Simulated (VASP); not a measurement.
# Mn (P6_3/mmc) in VASP: single point with PBE

Aim: the single point of Mn with PBE.

All numbers are computed with VASP 6.6.1; they aren't measurements. Logs are shortened: lines on timing, memory, paths and dates and some standing lists are left out, and cuts for length are marked.

**1. The cell of the first run**

The structure is hexagonal, space group P6_3/mmc (No. 194). Conventional cell: a = 2.481 Å, b = 2.481 Å, c = 4.016 Å, α = 90.00°, β = 90.00°, γ = 120.00°. Within 3.3 Å of Mn (site symmetry -6m2) lie 12 Mn at 2.47 to 2.48 Å.

This isn't the form of Mn at room conditions, which is a 58-atom cubic cell.

**2. Single point, PBE, collinear spin, ferromagnetic start**

File INCAR:

```
PREC = Accurate ; ENCUT = 500
EDIFF = 1E-6 ; ISMEAR = 0
SIGMA = 0.1 ; LREAL = False
LASPH = True ; NELM = 200
ALGO = Normal ; ISIF = 2
LWAVE = False ; LCHARG = False
ISPIN = 2 ; MAGMOM = 3.5 3.5
LORBIT = 11 ; LMAXMIX = 4
GGA = PE ; NBANDS = 24
GGA_COMPAT = False
```

File KPOINTS:

```
Automatic mesh
0
Gamma
  18 18 10
```

File POSCAR:

```
Mn
1.0
    2.4813536323      0.0000000000      0.0000000000
   -1.2406768162      2.1489152814      0.0000000000
    0.0000000000      0.0000000000      4.0160760466
Mn
2
Direct
    0.3333333333      0.6666666667      0.2500000000
    0.6666666667      0.3333333333      0.7500000000
```

Potentials or basis: VASP PAW PBE potentials, release 64 (Mn_pv).

Started as:

```console
$ cat potpaw_PBE.64/Mn_pv/POTCAR > POTCAR
$ mpirun -np 1 vasp_std > vasp.out
```

OUTCAR:

```text
PREC = Accurate
   ENCUT = 500
   EDIFF = 1E-6
   ISMEAR = 0
   LREAL = False
   LASPH = True
   NELM = 200
   ISIF = 2
   ISPIN = 2
   LORBIT = 11
   GGA = PE

 ion  position               nearest neighbor table
   1  0.333  0.667  0.250-   2 2.47   2 2.47   2 2.47   2 2.47   2 2.47   2 2.47
   2  0.667  0.333  0.750-   1 2.47   1 2.47   1 2.47   1 2.47   1 2.47   1 2.47

  LATTYP: Found a hexagonal cell.
 ALAT       =     2.4813536323
 C/A-ratio  =     1.6185020927

  Lattice vectors:

 A1 = (   2.4813536323,   0.0000000000,   0.0000000000)
 A2 = (  -1.2406768162,   2.1489152814,   0.0000000000)
 A3 = (   0.0000000000,   0.0000000000,   4.0160760466)

Analysis of symmetry for initial positions (statically):
=====================================================================
 Subroutine PRICEL returns:
 Original cell was already a primitive cell.

 Routine SETGRP: Setting up the symmetry group for a
 hexagonal supercell.

 Subroutine GETGRP returns: Found 24 space group operations
 (whereof 12 operations were pure point group operations)
 out of a pool of 24 trial point group operations.

The static configuration has the point symmetry D_3d.
 The point group associated with its full space group is D_6h.

Analysis of symmetry for dynamics (positions and initial velocities):
=====================================================================
 Subroutine PRICEL returns:
 Original cell was already a primitive cell.

 Routine SETGRP: Setting up the symmetry group for a
 hexagonal supercell.

 Subroutine GETGRP returns: Found 24 space group operations
 (whereof 12 operations were pure point group operations)
 out of a pool of 24 trial point group operations.

The dynamic configuration has the point symmetry D_3d.
 The point group associated with its full space group is D_6h.

Analysis of structural, dynamic, and magnetic symmetry:
=====================================================================
 Subroutine PRICEL returns:
 Original cell was already a primitive cell.

 Routine SETGRP: Setting up the symmetry group for a
 hexagonal supercell.

 Subroutine GETGRP returns: Found 24 space group operations
 (whereof 12 operations were pure point group operations)
 out of a pool of 24 trial point group operations.

The overall configuration has the point symmetry D_3d.
 The point group associated with its full space group is D_6h.

 Subroutine INISYM returns: Found 24 space group operations
 (whereof 12 operations are pure point group operations),
 and found     1 'primitive' translations

----------------------------------------------------------------------------------------

                                     Primitive cell

  volume of cell :      21.4146

  direct lattice vectors                    reciprocal lattice vectors
     2.481353632  0.000000000  0.000000000     0.403005838  0.232675529  0.000000000
    -1.240676816  2.148915281  0.000000000     0.000000000  0.465351058  0.000000000
     0.000000000  0.000000000  4.016076047     0.000000000  0.000000000  0.248999269

  length of vectors
     2.481353632  2.481353632  4.016076047     0.465351058  0.465351058  0.248999269

  position of ions in fractional coordinates (direct lattice)
     0.333333333  0.666666667  0.250000000
     0.666666667  0.333333333  0.750000000

  ion indices of the primitive-cell ions
   primitive index   ion index
                 1           1
                 2           2

----------------------------------------------------------------------------------------

 KPOINTS: Automatic mesh

Automatic generation of k-mesh.
 Grid dimensions read from file:
 generate k-points for:   18   18   10

 Generating k-lattice:

  Cartesian coordinates                     Fractional coordinates (reciprocal lattice)
     0.022389213  0.012926418  0.000000000     0.055555556  0.000000000  0.000000000
     0.000000000  0.025852837  0.000000000     0.000000000  0.055555556  0.000000000
     0.000000000  0.000000000  0.024899927     0.000000000  0.000000000  0.100000000

  Length of vectors
     0.025852837  0.025852837  0.024899927

  Shift w.r.t. Gamma in fractional coordinates (k-lattice)
     0.000000000  0.000000000  0.000000000

 Subroutine IBZKPT returns following result:
 ===========================================

 Found    222 irreducible k-points:

 Following reciprocal coordinates:
            Coordinates               Weight
  0.000000  0.000000  0.000000      1.000000
  0.055556  0.000000  0.000000      6.000000
  0.111111  0.000000  0.000000      6.000000
  0.166667  0.000000  0.000000      6.000000
  0.222222  0.000000  0.000000      6.000000
  0.277778  0.000000  0.000000      6.000000
[... 16 lines left out ...]
  0.333333  0.111111  0.000000     12.000000
  0.388889  0.111111  0.000000     12.000000
 [... further k-points ...]
   k-points           NKPTS =    222   k-points in BZ     NKDIM =    222   number of bands    NBANDS=     24
   number of dos      NEDOS =    301   number of ions     NIONS =      2
   total plane-waves  NPLWV =   9720
   dimension x,y,z NGX =    18 NGY =   18 NGZ =   30
   dimension x,y,z NGXF=    36 NGYF=   36 NGZF=   60
   ions per type =               2
   NGX,Y,Z   is equivalent  to a cutoff of  12.06, 12.06, 12.42 a.u.
   NGXF,Y,Z  is equivalent  to a cutoff of  24.12, 24.12, 24.84 a.u.
 SYSTEM =  unknown system
   PREC   = accura    normal or accurate (medium, high low for compatibility)
   ISTART =      0    job   : 0-new  1-cont  2-samecut
   ICHARG =      2    charge: 1-file 2-atom 10-const
   ISPIN  =      2    spin polarized calculation?
   LNONCOLLINEAR =      F non collinear calculations
   LSORBIT =      F    spin-orbit coupling
   LASPH  =      T    aspherical Exc in radial PAW
   ENCUT  =  500.0 eV  36.75 Ry    6.06 a.u.   4.52  4.52  7.32*2*pi/ulx,y,z
   NELM   =    200;   NELMIN=  2; NELMDL= -5     # of ELM steps
   EDIFF  = 0.1E-05   stopping-criterion for ELM
   LREAL  =      F    real-space projection
   EDIFFG = 0.1E-04   stopping-criterion for IOM
   NSW    =      0    number of steps for IOM
   IBRION =     -1    ionic relax: 0-MD 1-quasi-New 2-CG
   NFREE  =      0    steps in history (QN), initial steepest desc. (CG)
   ISIF   =      2    stress and relaxation
   ISYM   =      2    0-nonsym 1-usesym 2-fastsym
   POTIM  = 0.5000    time-step for ionic-motion
   TEBEG  =    0.0;   TEEND  =   0.0 temperature during run
   PSTRESS=    0.0 pullay stress
   NELECT =      26.0000    total number of electrons
   NUPDOWN=      -1.0000    fix difference up-down
   EMIN   =  10.00;   EMAX   =-10.00  energy-range for DOS
   EFERMI =   0.00;   METHOD = LEGACY
   ISMEAR =     0;   SIGMA  =   0.10  broadening in eV -4-tet -1-fermi 0-gaus
   EFERMI_NEDOS =   21; number of points for ismear=-14 and -15
   IALGO  =     38    algorithm
   IMIX   =      4    mixing-type and parameters
     AMIX     =   0.40;   BMIX     =  1.00
     AMIX_MAG =   1.60;   BMIX_MAG =  1.00
  volume/ion in A,a.u.               =      10.71        72.26
  Fermi-wavevector in a.u.,A,eV,Ry     =   1.746476  3.300361 41.500203  3.050179
  Thomas-Fermi vector in A             =   2.817963
   LORBIT       =     11    0 simple, 1 ext, 2 COOP (PROOUT), +10 PAW based schemes
   GGA     = PE    functional components
   LHFCALC =     F    Hartree Fock is set to
   AEXX    =    0.0000 exact exchange contribution
   IVDW    =     0    specifies the selected vdW correction
   LEPSILON=     F    determine dielectric tensor
   LRPA    =     F    only Hartree local field effects (RPA)
 spin polarized calculation
 Gauss-broadening in eV      SIGMA  =   0.10
  energy-cutoff  :      500.00
  volume of cell :       21.41
 maximum number of plane-waves:       563
   NGX =  9   NGY =  9   NGZ = 15

 number of electron      26.0000028 magnetization       0.9780616

 number of electron      26.0000028 magnetization      -0.0003917

 Free energy of the ion-electron system (eV)
  ---------------------------------------------------
  ext. energy  EPLUGINS =         0.00000000
  ---------------------------------------------------
  free energy    TOTEN  =       -17.89380960 eV

  energy without entropy =      -17.87869075  energy(sigma->0) =      -17.88625018

 E-fermi :  10.4139     XC(G=0): -14.0410

 val. band max:       10.4093843465   @ k =   0.1111   0.0000   0.0000
 cond. band min:      10.4150131461   @ k =   0.2778   0.2778   0.5000
 fundamental gap:      0.0056287996
 Fermi energy:        10.4139499720

 spin component 1

 k-point     1 :       0.0000    0.0000    0.0000
  band No.  band energies     occupation
      1     -37.8583      1.00000
      2     -37.1881      1.00000
      3     -37.1881      1.00000
      4     -37.0824      1.00000
      5     -37.0824      1.00000
      6     -37.0748      1.00000
[... 16 lines left out ...]
     23      36.8817      0.00000
     24      36.8817      0.00000
[... 598 lines left out ...]
      2     -37.6070      1.00000
      3     -37.5119      1.00000
      4     -37.3880      1.00000
      5     -37.2580      1.00000
      6     -37.2186      1.00000
[... 16 lines left out ...]
     23      27.7858      0.00000
     24      31.1387      0.00000

 [... further k-points ...]

 spin component 2

 k-point     1 :       0.0000    0.0000    0.0000
  band No.  band energies     occupation
      1     -37.8585      1.00000
      2     -37.1883      1.00000
      3     -37.1883      1.00000
      4     -37.0826      1.00000
      5     -37.0826      1.00000
      6     -37.0750      1.00000
[... 16 lines left out ...]
     23      36.8815      0.00000
     24      36.8815      0.00000
[... 598 lines left out ...]
      2     -37.6072      1.00000
      3     -37.5121      1.00000
      4     -37.3882      1.00000
      5     -37.2583      1.00000
      6     -37.2188      1.00000
[... 16 lines left out ...]
     23      27.7857      0.00000
     24      31.1385      0.00000

 [... further k-points ...]

------------------------ aborting loop because EDIFF is reached ----------------------------------------

  FORCE on cell =-STRESS in cart. coord.  units (eV):
  Direction    XX          YY          ZZ          XY          YZ          ZX
  --------------------------------------------------------------------------------------
  -------------------------------------------------------------------------------------
  Total       -0.0328151     -0.0328151     -0.0554931      0.0000000      0.0000000      0.0000000
  in kB       -2.4551269     -2.4551269     -4.1518278      0.0000000      0.0000000      0.0000000
  external PRESSURE =      -3.0206938 kB  Pullay stress =       0.0000000 kB

 VOLUME and BASIS-vectors are now :
 -----------------------------------------------------------------------------
  energy-cutoff  :      500.00
  volume of cell :       21.41
      direct lattice vectors                 reciprocal lattice vectors
     2.481353632  0.000000000  0.000000000     0.403005838  0.232675529  0.000000000
    -1.240676816  2.148915281  0.000000000     0.000000000  0.465351058  0.000000000
     0.000000000  0.000000000  4.016076047     0.000000000  0.000000000  0.248999269

 POSITION                                       TOTAL-FORCE (eV/Angst)
 -----------------------------------------------------------------------------------
     -0.00000      1.43261      1.00402        -0.000000     -0.000000      0.000000
      1.24068      0.71631      3.01206         0.000000      0.000000     -0.000000
 -----------------------------------------------------------------------------------
    total drift:                                0.000000     -0.000000      0.000000

  FREE ENERGIE OF THE ION-ELECTRON SYSTEM (eV)
  ---------------------------------------------------
  free  energy   TOTEN  =       -17.8938096031 eV

  energy  without entropy=      -17.8786907536  energy(sigma->0) =      -17.88625018

 total charge

# of ion       s       p       d       tot
------------------------------------------
    1        0.428   6.402   5.163  11.993
    2        0.428   6.402   5.163  11.993
--------------------------------------------------
tot          0.856  12.804  10.325  23.986

 magnetization (x)

# of ion       s       p       d       tot
------------------------------------------
    1       -0.000  -0.000  -0.000  -0.000
    2       -0.000  -0.000  -0.000  -0.000
--------------------------------------------------
tot         -0.000  -0.000  -0.000  -0.000
```

Wall time 3.6 min (1 thread of Oxide Virtual Turin-like, shared host); peak memory 0.21 GiB.

Results:

```yaml
Free_energy: -17.8938 eV
Pressure: -0.3 GPa
Band_gap_on_the_k_mesh: zero (filled and empty bands overlap)
Net_moment: 0.00 μB per cell
Valence_electrons_inside_the_program's_atomic_spheres: Mn 11.99
```

Levels at points of the mesh, in eV from the Fermi level:
Spin up:
| k point | band 10 | band 11 | band 12 | band 13 | band 14 | band 15 | band 16 | band 17 |
| --- | --- | --- | --- | --- | --- | --- | --- | --- |
| (0.00, 0.00, 0.00) | -0.94 | -0.94 | -0.47 | -0.47 | 0.05 | 0.05 | 0.75 | 1.62 |
| (0.50, 0.00, 0.00) | -1.34 | -1.15 | -0.93 | -0.41 | 1.83 | 1.97 | 2.04 | 3.60 |
| (0.00, 0.00, 0.50) | -1.53 | -1.02 | -1.02 | -1.02 | -1.02 | 1.20 | 1.20 | 1.20 |
| (0.50, 0.00, 0.50) | -2.64 | 0.19 | 0.19 | 0.86 | 0.86 | 1.96 | 1.96 | 3.20 |
Spin down:
```
           k point  band 10  band 11  band 12  band 13  band 14  band 15  band 16  band 17
(0.00, 0.00, 0.00)    -0.94    -0.94    -0.47    -0.47     0.05     0.05     0.74     1.62
(0.50, 0.00, 0.00)    -1.34    -1.15    -0.93    -0.41     1.83     1.97     2.04     3.60
(0.00, 0.00, 0.50)    -1.53    -1.02    -1.02    -1.02    -1.02     1.19     1.19     1.19
(0.50, 0.00, 0.50)    -2.64     0.19     0.19     0.86     0.86     1.96     1.96     3.20
```

Caveat: the moments typed at the start vanished in this run.
